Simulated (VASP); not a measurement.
Runs of VASP 6.6.1 on Ba. The structure is that of space group Im-3m (No. 229), or close to it. The cells are those of the table. 

```csv
cell,gap on the mesh (eV),pressure (GPa)
"a = 4.384 Å, angles 109.5°, 1 atom",none,(a)
"a = 4.482 Å, angles 109.5°, 1 atom",none,-0.7
"a = 4.207 Å, angles 109.5°, 1 atom",none,1.1
"a = 4.427 Å, angles 109.5°, 1 atom",none,(b)
"a = 4.298 Å, angles 109.5°, 1 atom",none,0.4
```

Alike in all rows: task single point; level PBE; potentials or basis VASP PAW PBE potentials, release 64 (Ba_sv); no spin polarisation; k mesh 12 × 12 × 12; cutoff (eV) 500; smearing gaussian 0.1 eV.

Q: Fill in the values left out.

A: (a) -0.2; (b) -0.4.

Caveats: spin-orbit coupling is left out, which moves the levels of the heavy elements.

A k mesh can miss the band edges, and the runs leave out spin-orbit coupling on Ba.

A gap of «none» marks levels without a gap at the run's occupations.

Time and hardware: 5 timed runs behind this (PBE single point) took 16 to 35 s of wall time each (median 27 s), on one MPI rank of Intel Xeon 8481C. Launch command: `mpirun -np 1 vasp_std > vasp.out`. The hosts were shared, so the times are rough.
